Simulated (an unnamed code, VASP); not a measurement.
# Two plane-wave programs on WS2

```xyz
3
Lattice="3.1204 0.0000 0.0000 -1.5602 2.7023 0.0000 0.0000 0.0000 24.4600" Properties=species:S:1:pos:R:3 pbc="T T T"
S     0.0000    0.0000   13.5711
S     0.0000    0.0000   16.7153
W     1.5602    0.9008   15.1426
```

Alike in both runs: task single point; functional PBEsol; dispersion D3(BJ); k mesh 12 × 12 × 1; occupations gaussian, width 0.04 eV; no spin polarisation.

|  | VASP | unnamed code |
| --- | --- | --- |
| version | VASP 6.6.1 | unnamed code |
| potentials or method | VASP PAW PBE potentials, release 64 (S, W_sv), cutoff 400 eV | scalar-relativistic, plane waves, PAW |
| valence electrons in the cell | 26 | 26 |

|  | VASP | unnamed code | unnamed code less VASP |
| --- | --- | --- | --- |
| gap on the k mesh at the Fermi level (eV) | 1.99 | 1.99 | 0.000 |
| least direct gap on the mesh (eV) | 2.05 | 2.05 | -0.004 |
| rms of the force components (eV/Å) | 0.028 | 0.019 | -0.0092 |

VASP's potentials were made for PBE, not for PBEsol, and the unnamed code warns of the same on its side.

Neither program's run includes spin-orbit coupling.

How long it took:

- unnamed code: 3.9 s of wall time on 2 threads of an Intel Xeon Platinum 8488C (Sapphire Rapids), started by `dft run input.yaml --threads 2 --pin off --max-ram 5120MiB --backend cpu --events-out ev --progress --plain --runs-dir out`.

Each run was timed once on a shared host, so it is rough. A run may also have computed things that aren't shown. The unnamed code was a development build.
